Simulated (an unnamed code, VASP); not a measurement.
Two plane-wave programs on Ta4O

```xyz
10
Lattice="-3.2547 0.0000 0.0000 0.0000 -3.2547 0.0000 -0.3255 0.0000 14.7908" Properties=species:S:1:pos:R:3 pbc="T T T"
Ta   -3.2547   -3.2547    1.0464
Ta   -3.2547   -3.2547    8.4418
Ta   -1.6274   -1.6274    3.1387
Ta   -1.6274   -1.6274   10.5341
Ta   -1.6274   -1.6274   13.7450
Ta   -1.6274   -1.6274    6.3496
Ta   -3.2547    0.0000   12.1395
Ta   -3.2547    0.0000    4.7441
O    -1.6274   -1.6274    1.0464
O    -1.6274   -1.6274    8.4418
```

Alike in both runs: task single point; functional PBE; k mesh 14 × 14 × 4; occupations gaussian, width 0.15 eV; no spin polarisation.

|  | VASP | unnamed code |
| --- | --- | --- |
| version | VASP 6.6.1 | unnamed code |
| potentials or method | VASP PAW PBE potentials, release 64 (Ta_pv, O) | scalar-relativistic, plane waves, PAW |
| plane-wave cutoff (eV) | 520 | 420 |
| valence electrons in the cell | 100 | 116 |

The unnamed code gave:

* gap on the k mesh at the Fermi level (eV): none
* pressure (GPa): 0.3
* traceless stress, the component that is largest in VASP (GPa): 0.74
* rms of the force components (eV/Å): 0.223

Problem. Which values does VASP return?

Solution. gap on the k mesh at the Fermi level (eV): none; pressure (GPa): 0.5; traceless stress, the component that is largest in VASP (GPa): 0.73; rms of the force components (eV/Å): 0.221.

Atom by atom the forces differ by 0.013 eV/Å (rms over components). A gap of «none» marks a metal or a gap that the smearing closes. With one functional, cell and mesh, what is left measures potentials, basis and numerics. VASP's potentials hold 100 valence electrons a cell and the unnamed code's 116, so a difference there can come from the potentials and not from the codes.

Spin-orbit coupling is off throughout.

Time and hardware:

- unnamed code: 116 s of wall time on 2 threads of an Arm Neoverse V2, started by `dft run input.yaml --threads 2 --pin off --max-ram 5120MiB --backend cpu --events-out ev --progress --plain --runs-dir out`.

Each time is that of a single run on a shared host, so it is rough. A run may also have computed things that aren't shown. The unnamed code was a development build.
